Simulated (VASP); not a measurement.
# ScS4 (Fm-3m) in VASP: single point with PBE

Aim: the single point of ScS4 with PBE.

All numbers are computed with VASP 6.6.1; they aren't measurements. Logs are shortened: lines on timing, memory, paths and dates and some standing lists are left out, and cuts for length are marked.

### Step 1. The cell of the first run

The structure is cubic, space group Fm-3m (No. 225). Conventional cell: a = 10.658 Å, b = 10.658 Å, c = 10.658 Å, α = 90.00°, β = 90.00°, γ = 90.00°. Sc (site symmetry -43m) has 4 S at 2.42 Å within 3.2 Å. Within 3.2 Å of S (site symmetry 3m) lie 1 Sc at 2.42 Å and 3 S at 2.54 Å.

The cell was generated, and may not be a known phase.

### Step 2. Single point, PBE

Input file INCAR:

```
ALGO = Normal
EDIFF = 1E-6
ENCUT = 500
GGA = PE
GGA_COMPAT = False
ISIF = 2
ISMEAR = 0
LASPH = True
LCHARG = False
LREAL = False
LWAVE = False
NBANDS = 46
NELM = 120
PREC = Accurate
SIGMA = 0.2
```

Input file KPOINTS:

```
k-points
0
Gamma
  3 3 3
```

Input file POSCAR:

```
ScS4
1.0
    0.0000000000      5.3288702240      5.3288702240
    5.3288702240      0.0000000000      5.3288702240
    5.3288702240      5.3288702240      0.0000000000
Sc S
2 8
Direct
    0.2500000000      0.2500000000      0.2500000000
    0.7500000000      0.7500000000      0.7500000000
    0.8808918130      0.8808918130      0.8808918130
    0.8808918130      0.8808918130      0.3573245609
    0.8808918130      0.3573245609      0.8808918130
    0.3573245609      0.8808918130      0.8808918130
    0.1191081870      0.1191081870      0.6426754391
    0.1191081870      0.1191081870      0.1191081870
    0.1191081870      0.6426754391      0.1191081870
    0.6426754391      0.1191081870      0.1191081870
```

Potentials or basis: VASP PAW PBE potentials, release 64 (Sc_sv, S).

Run with:

```sh
cat potpaw_PBE.64/Sc_sv/POTCAR potpaw_PBE.64/S/POTCAR > POTCAR
mpirun -np 1 vasp_std > vasp.out
```

OUTCAR:

```text
EDIFF = 1E-6
   ENCUT = 500
   GGA = PE
   ISIF = 2
   ISMEAR = 0
   LASPH = True
   LREAL = False
   NELM = 120
   PREC = Accurate

 ion  position               nearest neighbor table
   1  0.250  0.250  0.250-   8 2.42   7 2.42   9 2.42  10 2.42
   2  0.750  0.750  0.750-   3 2.42   4 2.42   5 2.42   6 2.42
   3  0.881  0.881  0.881-   2 2.42   7 2.54   9 2.54  10 2.54
   4  0.881  0.881  0.357-   2 2.42   9 2.54  10 2.54   8 2.54
   5  0.881  0.357  0.881-   2 2.42   7 2.54  10 2.54   8 2.54
   6  0.357  0.881  0.881-   2 2.42   7 2.54   9 2.54   8 2.54
   7  0.119  0.119  0.643-   1 2.42   5 2.54   6 2.54   3 2.54
   8  0.119  0.119  0.119-   1 2.42   4 2.54   5 2.54   6 2.54
   9  0.119  0.643  0.119-   1 2.42   4 2.54   6 2.54   3 2.54
  10  0.643  0.119  0.119-   1 2.42   4 2.54   5 2.54   3 2.54

  LATTYP: Found a face centered cubic cell.
 ALAT       =    10.6577404480

  Lattice vectors:

 A1 = (   0.0000000000,   5.3288702240,   5.3288702240)
 A2 = (   5.3288702240,   0.0000000000,   5.3288702240)
 A3 = (   5.3288702240,   5.3288702240,   0.0000000000)

Analysis of symmetry for initial positions (statically):
=====================================================================
 Subroutine PRICEL returns:
 Original cell was already a primitive cell.

 Routine SETGRP: Setting up the symmetry group for a
 face centered cubic supercell.

 Subroutine GETGRP returns: Found 48 space group operations
 (whereof 48 operations were pure point group operations)
 out of a pool of 48 trial point group operations.

The static configuration has the point symmetry O_h .

Analysis of symmetry for dynamics (positions and initial velocities):
=====================================================================
 Subroutine PRICEL returns:
 Original cell was already a primitive cell.

 Routine SETGRP: Setting up the symmetry group for a
 face centered cubic supercell.

 Subroutine GETGRP returns: Found 48 space group operations
 (whereof 48 operations were pure point group operations)
 out of a pool of 48 trial point group operations.

The dynamic configuration has the point symmetry O_h .

 Subroutine INISYM returns: Found 48 space group operations
 (whereof 48 operations are pure point group operations),
 and found     1 'primitive' translations

----------------------------------------------------------------------------------------

                                     Primitive cell

  volume of cell :     302.6463

  direct lattice vectors                    reciprocal lattice vectors
     0.000000000  5.328870224  5.328870224    -0.093828519  0.093828519  0.093828519
     5.328870224  0.000000000  5.328870224     0.093828519 -0.093828519  0.093828519
     5.328870224  5.328870224  0.000000000     0.093828519  0.093828519 -0.093828519

  length of vectors
     7.536160543  7.536160543  7.536160543     0.162515762  0.162515762  0.162515762

  position of ions in fractional coordinates (direct lattice)
     0.250000000  0.250000000  0.250000000
     0.750000000  0.750000000  0.750000000
     0.880891813  0.880891813  0.880891813
     0.880891813  0.880891813  0.357324561
     0.880891813  0.357324561  0.880891813
     0.357324561  0.880891813  0.880891813
     0.119108187  0.119108187  0.642675439
     0.119108187  0.119108187  0.119108187
     0.119108187  0.642675439  0.119108187
     0.642675439  0.119108187  0.119108187

  ion indices of the primitive-cell ions
   primitive index   ion index
                 1           1
                 2           2
                 3           3
                 4           4
                 5           5
                 6           6
                 7           7
                 8           8
                 9           9
                10          10

----------------------------------------------------------------------------------------

 KPOINTS: k-points

Automatic generation of k-mesh.
 Grid dimensions read from file:
 generate k-points for:    3    3    3

 Generating k-lattice:

  Cartesian coordinates                     Fractional coordinates (reciprocal lattice)
    -0.031276173  0.031276173  0.031276173     0.333333333  0.000000000  0.000000000
     0.031276173 -0.031276173  0.031276173     0.000000000  0.333333333  0.000000000
     0.031276173  0.031276173 -0.031276173     0.000000000  0.000000000  0.333333333

  Length of vectors
     0.054171921  0.054171921  0.054171921

  Shift w.r.t. Gamma in fractional coordinates (k-lattice)
     0.000000000  0.000000000  0.000000000

 Subroutine IBZKPT returns following result:
 ===========================================

 Found      4 irreducible k-points:

 Following reciprocal coordinates:
            Coordinates               Weight
  0.000000  0.000000  0.000000      1.000000
  0.333333  0.000000  0.000000      8.000000
  0.333333  0.333333  0.000000      6.000000
 -0.333333  0.333333  0.000000     12.000000
   k-points           NKPTS =      4   k-points in BZ     NKDIM =      4   number of bands    NBANDS=     46
   number of dos      NEDOS =    301   number of ions     NIONS =     10
   total plane-waves  NPLWV = 175616
   dimension x,y,z NGX =    56 NGY =   56 NGZ =   56
   dimension x,y,z NGXF=   112 NGYF=  112 NGZF=  112
   ions per type =               2   8
   NGX,Y,Z   is equivalent  to a cutoff of  12.35, 12.35, 12.35 a.u.
   NGXF,Y,Z  is equivalent  to a cutoff of  24.71, 24.71, 24.71 a.u.
 SYSTEM =  unknown system
   PREC   = accura    normal or accurate (medium, high low for compatibility)
   ISTART =      0    job   : 0-new  1-cont  2-samecut
   ICHARG =      2    charge: 1-file 2-atom 10-const
   ISPIN  =      1    spin polarized calculation?
   LNONCOLLINEAR =      F non collinear calculations
   LSORBIT =      F    spin-orbit coupling
   LASPH  =      T    aspherical Exc in radial PAW
   ENCUT  =  500.0 eV  36.75 Ry    6.06 a.u.  13.74 13.74 13.74*2*pi/ulx,y,z
   NELM   =    120;   NELMIN=  2; NELMDL= -5     # of ELM steps
   EDIFF  = 0.1E-05   stopping-criterion for ELM
   LREAL  =      F    real-space projection
   EDIFFG = 0.1E-04   stopping-criterion for IOM
   NSW    =      0    number of steps for IOM
   IBRION =     -1    ionic relax: 0-MD 1-quasi-New 2-CG
   NFREE  =      0    steps in history (QN), initial steepest desc. (CG)
   ISIF   =      2    stress and relaxation
   ISYM   =      2    0-nonsym 1-usesym 2-fastsym
   POTIM  = 0.5000    time-step for ionic-motion
   TEBEG  =    0.0;   TEEND  =   0.0 temperature during run
   PSTRESS=    0.0 pullay stress
   NELECT =      70.0000    total number of electrons
   NUPDOWN=      -1.0000    fix difference up-down
   EMIN   =  10.00;   EMAX   =-10.00  energy-range for DOS
   EFERMI =   0.00;   METHOD = LEGACY
   ISMEAR =     0;   SIGMA  =   0.20  broadening in eV -4-tet -1-fermi 0-gaus
   EFERMI_NEDOS =   21; number of points for ismear=-14 and -15
   IALGO  =     38    algorithm
   IMIX   =      4    mixing-type and parameters
     AMIX     =   0.40;   BMIX     =  1.00
     AMIX_MAG =   1.60;   BMIX_MAG =  1.00
  volume/ion in A,a.u.               =      30.26       204.24
  Fermi-wavevector in a.u.,A,eV,Ry     =   1.004914  1.899013 13.739881  1.009853
  Thomas-Fermi vector in A             =   2.137560
   LORBIT       =      0    0 simple, 1 ext, 2 COOP (PROOUT), +10 PAW based schemes
   GGA     = PE    functional components
   LHFCALC =     F    Hartree Fock is set to
   AEXX    =    0.0000 exact exchange contribution
   IVDW    =     0    specifies the selected vdW correction
   LEPSILON=     F    determine dielectric tensor
   LRPA    =     F    only Hartree local field effects (RPA)
 non-spin polarized calculation
 Gauss-broadening in eV      SIGMA  =   0.20
  energy-cutoff  :      500.00
  volume of cell :      302.65
 maximum number of plane-waves:      7727
   NGX = 27   NGY = 27   NGZ = 27

 number of electron      69.9999992 magnetization

 Free energy of the ion-electron system (eV)
  ---------------------------------------------------
  ext. energy  EPLUGINS =         0.00000000
  ---------------------------------------------------
  free energy    TOTEN  =       -44.48307742 eV

  energy without entropy =      -44.30189014  energy(sigma->0) =      -44.39248378

 E-fermi :   1.3895     XC(G=0):  -7.5024

 val. band max:        1.2859889182   @ k =  -0.3333   0.3333   0.0000
 cond. band min:       1.5017145307   @ k =   0.3333   0.0000   0.0000
 fundamental gap:      0.2157256124
 Fermi energy:         1.3895454903

 k-point     1 :       0.0000    0.0000    0.0000
  band No.  band energies     occupation
      1     -47.4981      2.00000
      2     -47.4980      2.00000
      3     -26.2082      2.00000
      4     -26.2082      2.00000
      5     -26.2082      2.00000
      6     -26.2076      2.00000
[... 38 lines left out ...]
     45       4.8898      0.00000
     46       5.2044      0.00000

 k-point     2 :       0.3333    0.0000    0.0000
  band No.  band energies     occupation
      1     -47.4981      2.00000
      2     -47.4981      2.00000
      3     -26.2082      2.00000
      4     -26.2081      2.00000
      5     -26.2081      2.00000
      6     -26.2077      2.00000
[... 38 lines left out ...]
     45       4.7981      0.00000
     46       5.1276      0.00000

 k-point     3 :       0.3333    0.3333    0.0000
  band No.  band energies     occupation
      1     -47.4981      2.00000
      2     -47.4980      2.00000
      3     -26.2084      2.00000
      4     -26.2084      2.00000
      5     -26.2084      2.00000
      6     -26.2074      2.00000
[... 38 lines left out ...]
     45       4.5129      0.00000
     46       4.8594      0.00000

 k-point     4 :      -0.3333    0.3333    0.0000
  band No.  band energies     occupation
      1     -47.4981      2.00000
      2     -47.4981      2.00000
      3     -26.2087      2.00000
      4     -26.2082      2.00000
      5     -26.2082      2.00000
      6     -26.2076      2.00000
[... 38 lines left out ...]
     45       4.6603      0.00000
     46       4.8010      0.00000

------------------------ aborting loop because EDIFF is reached ----------------------------------------

  FORCE on cell =-STRESS in cart. coord.  units (eV):
  Direction    XX          YY          ZZ          XY          YZ          ZX
  --------------------------------------------------------------------------------------
  -------------------------------------------------------------------------------------
  Total        0.6486004      0.6486004      0.6486004     -0.0000000      0.0000000     -0.0000000
  in kB        3.4336211      3.4336211      3.4336211     -0.0000000      0.0000000     -0.0000000
  external PRESSURE =       3.4336211 kB  Pullay stress =       0.0000000 kB

 VOLUME and BASIS-vectors are now :
 -----------------------------------------------------------------------------
  energy-cutoff  :      500.00
  volume of cell :      302.65
      direct lattice vectors                 reciprocal lattice vectors
     0.000000000  5.328870224  5.328870224    -0.093828519  0.093828519  0.093828519
     5.328870224  0.000000000  5.328870224     0.093828519 -0.093828519  0.093828519
     5.328870224  5.328870224  0.000000000     0.093828519  0.093828519 -0.093828519

 POSITION                                       TOTAL-FORCE (eV/Angst)
 -----------------------------------------------------------------------------------
      2.66444      2.66444      2.66444         0.000000     -0.000000     -0.000000
      7.99331      7.99331      7.99331         0.000000     -0.000000     -0.000000
      9.38832      9.38832      9.38832         0.057596      0.057596      0.057596
      6.59829      6.59829      9.38832        -0.057596     -0.057596      0.057596
      6.59829      9.38832      6.59829        -0.057596      0.057596     -0.057596
      9.38832      6.59829      6.59829         0.057596     -0.057596     -0.057596
      4.05945      4.05945      1.26942         0.057596      0.057596     -0.057596
      1.26942      1.26942      1.26942        -0.057596     -0.057596     -0.057596
      4.05945      1.26942      4.05945         0.057596     -0.057596      0.057596
      1.26942      4.05945      4.05945        -0.057596      0.057596      0.057596
 -----------------------------------------------------------------------------------
    total drift:                                0.000000      0.000000      0.000000

  FREE ENERGIE OF THE ION-ELECTRON SYSTEM (eV)
  ---------------------------------------------------
  free  energy   TOTEN  =       -44.4830774221 eV

  energy  without entropy=      -44.3018901421  energy(sigma->0) =      -44.39248378
```

It took 80 s on 1 thread of Intel Xeon (Emerald Rapids), shared host; peak memory 0.43 GiB.

What came out:

```yaml
Free_energy: -44.4831 eV
Pressure: 0.3 GPa
Largest_force: 0.100 eV/Å
Band_gap_on_the_k_mesh: zero (bands 35 and 36 overlap by 0.25 eV)
```

Forces on the atoms (eV/Å):
```
Sc   0.000  0.000  0.000
Sc   0.000  0.000  0.000
S    0.058  0.058  0.058
S   -0.058 -0.058  0.058
S   -0.058  0.058 -0.058
S    0.058 -0.058 -0.058
S    0.058  0.058 -0.058
S   -0.058 -0.058 -0.058
S    0.058 -0.058  0.058
S   -0.058  0.058  0.058
```

The gap in the log of VASP goes by the Fermi energy; the results here count the filled bands.